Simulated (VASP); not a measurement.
**ScTiTe3: single point with PBE**

ScTiTe3:

```
Sc Ti Te
1.0
     3.81187    0.00000    0.00000
     0.00000    3.81187    0.00000
     0.00000    0.00000   10.12600
Sc Ti Te
1 1 3
Cartesian
  0.0000 0.0000 5.0630
  0.0000 0.0000 0.0000
  1.9059 1.9059 1.5107
  1.9059 1.9059 8.6153
  1.9059 1.9059 5.0630
```

The cell was generated, and may not be a known phase.

```json
{
  "Program": "VASP 6.6.1",
  "Task": "single point",
  "Functional": "PBE",
  "Potentials or basis": "VASP PAW PBE potentials, release 64 (Sc_sv, Ti_sv, Te)",
  "Cutoff": "500 eV",
  "k mesh": "4 × 4 × 2",
  "Occupations": "gaussian, width 0.2 eV",
  "Spin": "no spin polarisation",
  "Dipole correction": "no",
  "Further INCAR settings": "ALGO = Normal; EDIFF = 1e-06; NBANDS = 28"
}
```

- Pressure: 0.1 GPa
- Largest force: 0.024 eV/Å
- Band gap on the k mesh: zero (an odd number of electrons rules out a gap without spin polarisation)

Forces in eV/Å, atoms in the order of the input:
```
Sc   0.000  0.000  0.000
Ti   0.000  0.000  0.000
Te   0.000  0.000  0.024
Te   0.000  0.000 -0.024
Te   0.000  0.000  0.000
```

Stress tensor (GPa, compression positive):
```
-0.02  0.00  0.00
 0.00 -0.02  0.00
 0.00  0.00  0.41
```

Levels at points of the mesh, in eV from the Fermi level:
```
           k point  band 16  band 17  band 18  band 19  band 20  band 21  band 22  band 23  band 24  band 25
(0.00, 0.00, 0.00)    -1.44    -1.33    -1.33    -1.27    -1.27    -0.96     0.41     0.42     0.50     0.60
(0.50, 0.00, 0.00)    -3.86    -3.67    -2.10    -0.49    -0.23     0.37     0.40     0.79     1.06     1.07
(0.50, 0.50, 0.00)    -3.70    -3.70    -3.60    -2.65    -0.31    -0.31    -0.21     1.06     1.16     1.57
(0.00, 0.00, 0.50)    -1.46    -1.46    -1.44    -1.32    -1.19    -1.19    -0.96     0.42     0.50     0.62
(0.50, 0.00, 0.50)    -3.67    -2.25    -2.11    -0.84    -0.48     0.39     0.40     0.75     1.04     1.06
(0.50, 0.50, 0.50)    -4.27    -3.57    -3.57    -1.28    -0.33    -0.33    -0.08     0.48     0.75     1.16
```

Wall time 61 s on 1 thread of Intel Xeon 8481C, with other jobs on the host, peak memory 0.26 GiB.

Caveat: the k points lie up to 0.41 Å⁻¹ apart, too coarse for converged energies and pressures of a metal; spin-orbit coupling is left out, which moves the levels of the heavy elements; this functional lacks dispersion, which binds layers or chains, so the pressure and a relaxed spacing across them are unreliable; an odd number of electrons without spin polarisation forces a metal; a magnetic or distorted state may lie lower.
